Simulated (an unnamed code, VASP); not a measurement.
**Ti in VASP and in the unnamed code**

INCAR

```
SYSTEM = Ti
  ALGO = Fast
  EDIFF = 1E-6
  ENCUT = 520
  GGA = PE
  ISIF = 2
  ISMEAR = 0
  LASPH = .True.
  LCHARG = .False.
  LREAL = .False.
  LWAVE = .False.
  NBANDS = 25
  NELM = 60
  PREC = Accurate
  SIGMA = 0.15
```

File KPOINTS:

```
k-points
0
Gamma
  12 12 14
  0 0 0
```

The input POSCAR:

```
Ti
1.0
    4.5790987804      0.0000000000      0.0000000000
   -2.2895493902      3.9656158702      0.0000000000
    0.0000000000      0.0000000000      3.1716000000
Ti
3
Direct
    0.0000000000      0.0000000000      0.0000000000
    0.3333333333      0.6666666667      0.5000000000
    0.6666666667      0.3333333333      0.5000000000
```

Input for the unnamed code:

```yaml
crystal:
  lattice:
    - [4.5790987804, 0.0, 0.0]
    - [-2.2895493902, 3.9656158702, 0.0]
    - [0.0, 0.0, 3.1716]
  atoms:
    - { symbol: Ti, position: [0.0, 0.0, 0.0] }
    - { symbol: Ti, position: [0.3333333333, 0.6666666667, 0.5] }
    - { symbol: Ti, position: [0.6666666667, 0.3333333333, 0.5] }
basis:
  ecutwfc: 520.0
kpoints:
  mp_grid: { grid: [12, 12, 14] }
hamiltonian:
  xc: pbe
  pseudopotentials: { kind: paw, paw: { folder: soft_1 } }
scf:
  occupations: { method: gaussian, width: 0.15 }
output:
  forces: true
  stress: true
  eigenvalues: true
```

Alike in both runs: task single point; functional PBE; k mesh 12 × 12 × 14; occupations gaussian, width 0.15 eV; no spin polarisation.

|  | VASP | unnamed code |
| --- | --- | --- |
| version | VASP 6.6.1 | unnamed code |
| potentials or method | VASP PAW PBE potentials, release 64 (Ti_sv) | scalar-relativistic, plane waves, PAW |
| plane-wave cutoff (eV) | 520 | 520 |
| valence electrons in the cell | 36 | 36 |

```csv
,VASP,unnamed code,unnamed code less VASP
gap on the k mesh at the Fermi level (eV),none,none,-
pressure (GPa),-9.9,-9.8,+0.11
"traceless stress, the component that is largest in VASP (GPa)",-9.76,-9.81,-0.047
```

A gap of «none» marks a metal or a gap that the smearing closes. With one functional, cell and mesh, what is left measures potentials, basis and numerics.

Run times:

- unnamed code: 16 s of wall time on 2 threads of an Arm Neoverse N1, started by `dft run input.yaml --threads 2 --pin off --max-ram 4096MiB --backend cpu --events-out ev --progress --plain --runs-dir out`.

Each run was timed once on a host shared with other jobs, which can slow it. A time includes anything else that the run computed. The unnamed code was a development build.
